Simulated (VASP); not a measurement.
# I (Pm-3m) in VASP: further runs, part 2 of 2

VASP 6.6.1. The steps go on from the part before.

## (3) Single point, PBE

This run uses another cell than the first one, of 24.46 Å³/atom.

INCAR reads:

```
SYSTEM = I
PREC = Accurate
ENCUT = 500
EDIFF = 1E-6
ISMEAR = -1
SIGMA = 0.1
LREAL = .FALSE.
LASPH = .TRUE.
NELM = 120
ALGO = Normal
ISIF = 2
LWAVE = .FALSE.
LCHARG = .FALSE.
GGA = PE
NBANDS = 10
GGA_COMPAT = .FALSE.
```

KPOINTS reads:

```
regular mesh
0
G
  14 14 14
  0 0 0
```

POSCAR reads:

```
I
1.0
    2.9029124396      0.0000000000      0.0000000000
    0.0000000000      2.9029124396      0.0000000000
    0.0000000000      0.0000000000      2.9029124396
I
1
Direct
    0.0000000000      0.0000000000      0.0000000000
```

Potentials or basis: VASP PAW PBE potentials, release 64 (I).

Run with:

```
cat potpaw_PBE.64/I/POTCAR > POTCAR
mpirun -np 1 vasp_std > vasp.out
```

OUTCAR:

```text
SYSTEM = I
   PREC = Accurate
   ENCUT = 500
   EDIFF = 1E-6
   ISMEAR = -1
   LREAL = .FALSE.
   LASPH = .TRUE.
   NELM = 120
   ISIF = 2
   GGA = PE

 ion  position               nearest neighbor table
   1  0.000  0.000  0.000-

  LATTYP: Found a simple cubic cell.
 ALAT       =     2.9029124396

  Lattice vectors:

 A1 = (   2.9029124396,   0.0000000000,   0.0000000000)
 A2 = (   0.0000000000,   2.9029124396,   0.0000000000)
 A3 = (   0.0000000000,   0.0000000000,   2.9029124396)

Analysis of symmetry for initial positions (statically):
=====================================================================
 Subroutine PRICEL returns:
 Original cell was already a primitive cell.

 Routine SETGRP: Setting up the symmetry group for a
 simple cubic supercell.

 Subroutine GETGRP returns: Found 48 space group operations
 (whereof 48 operations were pure point group operations)
 out of a pool of 48 trial point group operations.

The static configuration has the point symmetry O_h .

Analysis of symmetry for dynamics (positions and initial velocities):
=====================================================================
 Subroutine PRICEL returns:
 Original cell was already a primitive cell.

 Routine SETGRP: Setting up the symmetry group for a
 simple cubic supercell.

 Subroutine GETGRP returns: Found 48 space group operations
 (whereof 48 operations were pure point group operations)
 out of a pool of 48 trial point group operations.

The dynamic configuration has the point symmetry O_h .

 Subroutine INISYM returns: Found 48 space group operations
 (whereof 48 operations are pure point group operations),
 and found     1 'primitive' translations

----------------------------------------------------------------------------------------

                                     Primitive cell

  volume of cell :      24.4626

  direct lattice vectors                    reciprocal lattice vectors
     2.902912440  0.000000000  0.000000000     0.344481627  0.000000000  0.000000000
     0.000000000  2.902912440  0.000000000     0.000000000  0.344481627  0.000000000
     0.000000000  0.000000000  2.902912440     0.000000000  0.000000000  0.344481627

  length of vectors
     2.902912440  2.902912440  2.902912440     0.344481627  0.344481627  0.344481627

  position of ions in fractional coordinates (direct lattice)
     0.000000000  0.000000000  0.000000000

  ion indices of the primitive-cell ions
   primitive index   ion index
                 1           1

----------------------------------------------------------------------------------------

 KPOINTS: regular mesh

Automatic generation of k-mesh.
 Grid dimensions read from file:
 generate k-points for:   14   14   14

 Generating k-lattice:

  Cartesian coordinates                     Fractional coordinates (reciprocal lattice)
     0.024605830  0.000000000  0.000000000     0.071428571  0.000000000  0.000000000
     0.000000000  0.024605830  0.000000000     0.000000000  0.071428571  0.000000000
     0.000000000  0.000000000  0.024605830     0.000000000  0.000000000  0.071428571

  Length of vectors
     0.024605830  0.024605830  0.024605830

  Shift w.r.t. Gamma in fractional coordinates (k-lattice)
     0.000000000  0.000000000  0.000000000

 Subroutine IBZKPT returns following result:
 ===========================================

 Found    120 irreducible k-points:

 Following reciprocal coordinates:
            Coordinates               Weight
  0.000000  0.000000  0.000000      1.000000
  0.071429  0.000000  0.000000      6.000000
  0.142857  0.000000  0.000000      6.000000
  0.214286  0.000000  0.000000      6.000000
  0.285714  0.000000  0.000000      6.000000
  0.357143  0.000000  0.000000      6.000000
[... 16 lines left out ...]
  0.285714  0.214286  0.000000     24.000000
  0.357143  0.214286  0.000000     24.000000
 [... further k-points ...]
   k-points           NKPTS =    120   k-points in BZ     NKDIM =    120   number of bands    NBANDS=     10
   number of dos      NEDOS =    301   number of ions     NIONS =      1
   total plane-waves  NPLWV =  13824
   dimension x,y,z NGX =    24 NGY =   24 NGZ =   24
   dimension x,y,z NGXF=    48 NGYF=   48 NGZF=   48
   ions per type =               1
   NGX,Y,Z   is equivalent  to a cutoff of  13.74, 13.74, 13.74 a.u.
   NGXF,Y,Z  is equivalent  to a cutoff of  27.49, 27.49, 27.49 a.u.
 SYSTEM =  I
   PREC   = accura    normal or accurate (medium, high low for compatibility)
   ISTART =      0    job   : 0-new  1-cont  2-samecut
   ICHARG =      2    charge: 1-file 2-atom 10-const
   ISPIN  =      1    spin polarized calculation?
   LNONCOLLINEAR =      F non collinear calculations
   LSORBIT =      F    spin-orbit coupling
   LASPH  =      T    aspherical Exc in radial PAW
   ENCUT  =  500.0 eV  36.75 Ry    6.06 a.u.   5.29  5.29  5.29*2*pi/ulx,y,z
   NELM   =    120;   NELMIN=  2; NELMDL= -5     # of ELM steps
   EDIFF  = 0.1E-05   stopping-criterion for ELM
   LREAL  =      F    real-space projection
   EDIFFG = 0.1E-04   stopping-criterion for IOM
   NSW    =      0    number of steps for IOM
   IBRION =     -1    ionic relax: 0-MD 1-quasi-New 2-CG
   NFREE  =      0    steps in history (QN), initial steepest desc. (CG)
   ISIF   =      2    stress and relaxation
   ISYM   =      2    0-nonsym 1-usesym 2-fastsym
   POTIM  = 0.5000    time-step for ionic-motion
   TEBEG  =    0.0;   TEEND  =   0.0 temperature during run
   PSTRESS=    0.0 pullay stress
   NELECT =       7.0000    total number of electrons
   NUPDOWN=      -1.0000    fix difference up-down
   EMIN   =  10.00;   EMAX   =-10.00  energy-range for DOS
   EFERMI =   0.00;   METHOD = LEGACY
   ISMEAR =    -1;   SIGMA  =   0.10  broadening in eV -4-tet -1-fermi 0-gaus
   EFERMI_NEDOS =   21; number of points for ismear=-14 and -15
   IALGO  =     38    algorithm
   IMIX   =      4    mixing-type and parameters
     AMIX     =   0.40;   BMIX     =  1.00
     AMIX_MAG =   1.60;   BMIX_MAG =  1.00
  volume/ion in A,a.u.               =      24.46       165.08
  Fermi-wavevector in a.u.,A,eV,Ry     =   1.078798  2.038633 15.834538  1.163806
  Thomas-Fermi vector in A             =   2.214746
   LORBIT       =      0    0 simple, 1 ext, 2 COOP (PROOUT), +10 PAW based schemes
   GGA     = PE    functional components
   LHFCALC =     F    Hartree Fock is set to
   AEXX    =    0.0000 exact exchange contribution
   IVDW    =     0    specifies the selected vdW correction
   LEPSILON=     F    determine dielectric tensor
   LRPA    =     F    only Hartree local field effects (RPA)
 non-spin polarized calculation
  energy-cutoff  :      500.00
  volume of cell :       24.46
 maximum number of plane-waves:       639
 NGX is ok and might be reduce to    24

 number of electron       7.0000001 magnetization

 Free energy of the ion-electron system (eV)
  ---------------------------------------------------
  ext. energy  EPLUGINS =         0.00000000
  ---------------------------------------------------
  free energy    TOTEN  =         0.27397692 eV

  energy without entropy =        0.29225187  energy(sigma->0) =        0.28311439

 E-fermi :  11.3236     XC(G=0): -10.6008

 val. band max:       11.3225909411   @ k =   0.3571   0.0714   0.0000
 cond. band min:      11.3323387361   @ k =   0.5000   0.5000   0.0714
 fundamental gap:      0.0097477951
 Fermi energy:        11.3235688382

 k-point     1 :       0.0000    0.0000    0.0000
  band No.  band energies     occupation
      1      -6.9654      2.00000
      2      10.7507      1.99352
      3      10.7507      1.99352
      4      10.7507      1.99352
      5      15.9393      0.00000
      6      15.9393      0.00000
      7      17.6678      0.00000
      8      29.7311      0.00000
      9      29.7318      0.00000
     10      29.7413      0.00000
[... 287 lines left out ...]
 k-point    24 :       0.3571    0.2143    0.0000
  band No.  band energies     occupation
      1      -4.5812      2.00000
      2       3.6654      2.00000
      3       7.7609      2.00000
      4      12.7782      0.00000
      5      16.3969      0.00000
      6      18.9295      0.00000
      7      23.1094      0.00000
      8      23.1923      0.00000
      9      24.7482      0.00000
     10      26.4924      0.00000

 [... further k-points ...]

------------------------ aborting loop because EDIFF is reached ----------------------------------------

  FORCE on cell =-STRESS in cart. coord.  units (eV):
  Direction    XX          YY          ZZ          XY          YZ          ZX
  --------------------------------------------------------------------------------------
  -------------------------------------------------------------------------------------
  Total        7.1698684      7.1698684      7.1698684     -0.0000000      0.0000000     -0.0000000
  in kB      469.5912103    469.5912103    469.5912103     -0.0000000      0.0000000     -0.0000000
  external PRESSURE =     469.5912103 kB  Pullay stress =       0.0000000 kB

 VOLUME and BASIS-vectors are now :
 -----------------------------------------------------------------------------
  energy-cutoff  :      500.00
  volume of cell :       24.46
      direct lattice vectors                 reciprocal lattice vectors
     2.902912440  0.000000000  0.000000000     0.344481627  0.000000000  0.000000000
     0.000000000  2.902912440  0.000000000     0.000000000  0.344481627  0.000000000
     0.000000000  0.000000000  2.902912440     0.000000000  0.000000000  0.344481627

 POSITION                                       TOTAL-FORCE (eV/Angst)
 -----------------------------------------------------------------------------------
      0.00000      0.00000      0.00000         0.000000      0.000000      0.000000
 -----------------------------------------------------------------------------------
    total drift:                                0.000000      0.000000      0.000000

  FREE ENERGIE OF THE ION-ELECTRON SYSTEM (eV)
  ---------------------------------------------------
  free  energy   TOTEN  =         0.2739769177 eV

  energy  without entropy=        0.2922518690  energy(sigma->0) =        0.28311439
```

stdout:

```text
POSCAR found type information on POSCAR I
 POSCAR found :  1 types and       1 ions
 scaLAPACK will be used
 LDA part: xc-table for (Slater+PW92), standard interpolation
 POSCAR, INCAR and KPOINTS ok, starting setup
 FFT: planning ... GRIDC
 FFT: planning ... GRID_SOFT
 FFT: planning ... GRID
 WAVECAR not read
 entering main loop
```

Run time: 13 s. Hardware: 1 thread of Intel Xeon 8481C, shared host; peak memory 0.15 GiB.

Results:

| Quantity | Value |
| --- | --- |
| Free energy | 0.2740 eV |
| Pressure | 47.0 GPa |
| Band gap on the k mesh | zero (an odd number of electrons rules out a gap without spin polarisation) |

Caveat: the cell stands under pressure; spin-orbit coupling is left out, which moves the levels of the heavy elements; an odd number of electrons without spin polarisation forces a metal; a magnetic or distorted state may lie lower.
